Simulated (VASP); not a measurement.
# Cd (P6_3/mmc) in VASP: single point with r2SCAN

Aim: the single point of Cd with r2SCAN.

All numbers are computed with VASP 6.6.1; they aren't measurements. Logs are shortened: lines on timing, memory, paths and dates and some standing lists are left out, and cuts for length are marked.

## (1) The cell of the first run

It takes space group P6_3/mmc (No. 194, hexagonal). The conventional cell has a = 2.960 Å, b = 2.960 Å, c = 5.806 Å, α = 90.00°, β = 90.00°, γ = 120.00°. Within 3.9 Å of Cd (site symmetry -6m2) lie 12 Cd at 2.96 to 3.37 Å.

## (2) Single point, r2SCAN

The input, POSCAR:

```
Cd
1.0
    2.9599102676      0.0000000000      0.0000000000
   -1.4799551338      2.5633574847      0.0000000000
    0.0000000000      0.0000000000      5.8063500922
Cd
2
Direct
    0.3333333333      0.6666666667      0.2500000000
    0.6666666667      0.3333333333      0.7500000000
```

The input, INCAR.step1:

```
  PREC = Accurate
  ENCUT = 520
  ISMEAR = 0
  SIGMA = 0.1
  LREAL = F
  LASPH = T
  NELM = 100
  NBANDS = 19
  GGA = PE
  ALGO = Normal
  EDIFF = 1E-4
  LWAVE = T
  LCHARG = F
```

The input, INCAR.step2:

```
  PREC = Accurate
  ENCUT = 520
  EDIFF = 1E-7
  ISMEAR = 0
  SIGMA = 0.1
  LREAL = F
  LASPH = T
  NELM = 100
  ALGO = Normal
  ISIF = 2
  LWAVE = F
  LCHARG = F
  METAGGA = R2SCAN
  LMIXTAU = T
  NBANDS = 19
  ISTART = 1
```

The input, KPOINTS:

```
Automatic mesh
0
Gamma
  18 18 8
```

Potentials or basis: VASP PAW PBE potentials, release 64 (Cd).

Command:

```sh
cat potpaw_PBE.64/Cd/POTCAR > POTCAR
cp INCAR.step1 INCAR
mpirun -np 1 vasp_std > vasp.out
cp INCAR.step2 INCAR
mpirun -np 1 vasp_std > vasp.out
```

OUTCAR:

```text
PREC = Accurate
   ENCUT = 520
   EDIFF = 1E-7
   ISMEAR = 0
   LREAL = F
   LASPH = T
   NELM = 100
   ISIF = 2
   METAGGA = R2SCAN
   ISTART = 1

 ion  position               nearest neighbor table
   1  0.333  0.667  0.250-   2 3.37   2 3.37   2 3.37   2 3.37   2 3.37   2 3.37
   2  0.667  0.333  0.750-   1 3.37   1 3.37   1 3.37   1 3.37   1 3.37   1 3.37

  LATTYP: Found a hexagonal cell.
 ALAT       =     2.9599102676
 C/A-ratio  =     1.9616642287

  Lattice vectors:

 A1 = (   2.9599102676,   0.0000000000,   0.0000000000)
 A2 = (  -1.4799551338,   2.5633574847,   0.0000000000)
 A3 = (   0.0000000000,   0.0000000000,   5.8063500922)

Analysis of symmetry for initial positions (statically):
=====================================================================
 Subroutine PRICEL returns:
 Original cell was already a primitive cell.

 Routine SETGRP: Setting up the symmetry group for a
 hexagonal supercell.

 Subroutine GETGRP returns: Found 24 space group operations
 (whereof 12 operations were pure point group operations)
 out of a pool of 24 trial point group operations.

The static configuration has the point symmetry D_3d.
 The point group associated with its full space group is D_6h.

Analysis of symmetry for dynamics (positions and initial velocities):
=====================================================================
 Subroutine PRICEL returns:
 Original cell was already a primitive cell.

 Routine SETGRP: Setting up the symmetry group for a
 hexagonal supercell.

 Subroutine GETGRP returns: Found 24 space group operations
 (whereof 12 operations were pure point group operations)
 out of a pool of 24 trial point group operations.

The dynamic configuration has the point symmetry D_3d.
 The point group associated with its full space group is D_6h.

 Subroutine INISYM returns: Found 24 space group operations
 (whereof 12 operations are pure point group operations),
 and found     1 'primitive' translations

----------------------------------------------------------------------------------------

                                     Primitive cell

  volume of cell :      44.0546

  direct lattice vectors                    reciprocal lattice vectors
     2.959910268  0.000000000  0.000000000     0.337848080  0.195056680  0.000000000
    -1.479955134  2.563357485  0.000000000     0.000000000  0.390113360  0.000000000
     0.000000000  0.000000000  5.806350092     0.000000000  0.000000000  0.172225233

  length of vectors
     2.959910268  2.959910268  5.806350092     0.390113360  0.390113360  0.172225233

  position of ions in fractional coordinates (direct lattice)
[... 79 lines left out ...]
   EDIFF  = 0.1E-06   stopping-criterion for ELM
   LREAL  =      F    real-space projection
   EDIFFG = 0.1E-05   stopping-criterion for IOM
   NSW    =      0    number of steps for IOM
   IBRION =     -1    ionic relax: 0-MD 1-quasi-New 2-CG
   NFREE  =      0    steps in history (QN), initial steepest desc. (CG)
   ISIF   =      2    stress and relaxation
   ISYM   =      2    0-nonsym 1-usesym 2-fastsym
   POTIM  = 0.5000    time-step for ionic-motion
   TEBEG  =    0.0;   TEEND  =   0.0 temperature during run
   PSTRESS=    0.0 pullay stress
   NELECT =      24.0000    total number of electrons
   NUPDOWN=      -1.0000    fix difference up-down
   EMIN   =  10.00;   EMAX   =-10.00  energy-range for DOS
   EFERMI =   0.00;   METHOD = LEGACY
   ISMEAR =     0;   SIGMA  =   0.10  broadening in eV -4-tet -1-fermi 0-gaus
   EFERMI_NEDOS =   21; number of points for ismear=-14 and -15
   IALGO  =     38    algorithm
   IMIX   =      4    mixing-type and parameters
     AMIX     =   0.40;   BMIX     =  1.00
     AMIX_MAG =   1.60;   BMIX_MAG =  1.00
  volume/ion in A,a.u.               =      22.03       148.65
  Fermi-wavevector in a.u.,A,eV,Ry     =   1.337052  2.526662 24.323241  1.787708
  Thomas-Fermi vector in A             =   2.465631
   LORBIT       =      0    0 simple, 1 ext, 2 COOP (PROOUT), +10 PAW based schemes
   METAGGA = R2SCAN    functional components
   LHFCALC =     F    Hartree Fock is set to
   AEXX    =    0.0000 exact exchange contribution
   IVDW    =     0    specifies the selected vdW correction
   LEPSILON=     F    determine dielectric tensor
   LRPA    =     F    only Hartree local field effects (RPA)
 non-spin polarized calculation
 Gauss-broadening in eV      SIGMA  =   0.10
  energy-cutoff  :      520.00
  volume of cell :       44.05
 maximum number of plane-waves:      1216
 NGX is ok and might be reduce to    24
   NGX = 11   NGY = 11   NGZ = 21

 number of electron      23.9999992 magnetization

 Free energy of the ion-electron system (eV)
  ---------------------------------------------------
  ext. energy  EPLUGINS =         0.00000000
  ---------------------------------------------------
  free energy    TOTEN  =       -40.20232720 eV

  energy without entropy =      -40.20055256  energy(sigma->0) =      -40.20143988

 E-fermi :   2.8050     XC(G=0): -11.6696

 val. band max:        2.7951506258   @ k =   0.2222   0.0556   0.1250
 cond. band min:       2.8180609676   @ k =   0.1111   0.0000   0.2500
 fundamental gap:      0.0229103418
 Fermi energy:         2.8049571294

 k-point     1 :       0.0000    0.0000    0.0000
  band No.  band energies     occupation
      1      -7.5676      2.00000
      2      -7.3523      2.00000
      3      -6.8820      2.00000
      4      -6.8820      2.00000
      5      -6.8415      2.00000
      6      -6.8415      2.00000
[... 505 lines left out ...]
      6      -6.5275      2.00000
[... 11 lines left out ...]
     18      14.1964      0.00000
     19      15.2525      0.00000

 [... further k-points ...]

------------------------ aborting loop because EDIFF is reached ----------------------------------------

  FORCE on cell =-STRESS in cart. coord.  units (eV):
  Direction    XX          YY          ZZ          XY          YZ          ZX
  --------------------------------------------------------------------------------------
  -------------------------------------------------------------------------------------
  Total        0.1434616      0.1434616      0.0391289      0.0000000     -0.0000000     -0.0000000
  in kB        5.2174125      5.2174125      1.4230423      0.0000000     -0.0000000     -0.0000000
  external PRESSURE =       3.9526225 kB  Pullay stress =       0.0000000 kB

 VOLUME and BASIS-vectors are now :
 -----------------------------------------------------------------------------
  energy-cutoff  :      520.00
  volume of cell :       44.05
      direct lattice vectors                 reciprocal lattice vectors
     2.959910268  0.000000000  0.000000000     0.337848080  0.195056680  0.000000000
    -1.479955134  2.563357485  0.000000000     0.000000000  0.390113360  0.000000000
     0.000000000  0.000000000  5.806350092     0.000000000  0.000000000  0.172225233

 POSITION                                       TOTAL-FORCE (eV/Angst)
 -----------------------------------------------------------------------------------
     -0.00000      1.70890      1.45159         0.000000     -0.000000     -0.000000
      1.47996      0.85445      4.35476        -0.000000      0.000000      0.000000
 -----------------------------------------------------------------------------------
    total drift:                               -0.000000      0.000000      0.000000

  FREE ENERGIE OF THE ION-ELECTRON SYSTEM (eV)
  ---------------------------------------------------
  free  energy   TOTEN  =       -40.2023272037 eV

  energy  without entropy=      -40.2005525627  energy(sigma->0) =      -40.20143988
```

OUTCAR.step1:

```text
PREC = Accurate
   ENCUT = 520
   ISMEAR = 0
   LREAL = F
   LASPH = T
[... 752 lines left out ...]
 -----------------------------------------------------------------------------------
     -0.00000      1.70890      1.45159         0.000000     -0.000000      0.000000
      1.47996      0.85445      4.35476        -0.000000      0.000000      0.000000
 -----------------------------------------------------------------------------------
    total drift:                               -0.000000      0.000000      0.000000

  FREE ENERGIE OF THE ION-ELECTRON SYSTEM (eV)
  ---------------------------------------------------
  free  energy   TOTEN  =        -1.4771523271 eV

  energy  without entropy=       -1.4753037645  energy(sigma->0) =       -1.47622805
```

Run time: 6.2 min. Hardware: 1 thread of Intel Xeon Platinum 8259CL at 2.50GHz (Skylake/Cascade Lake), shared host; peak memory 0.26 GiB.

Results:

- Free energy: -40.2023 eV
- Pressure: 0.4 GPa
- Band gap on the k mesh: zero (bands 12 and 13 overlap by 4.78 eV)

Caveat: the PAW data sets were made with another functional, which shifts forces and pressure a little.
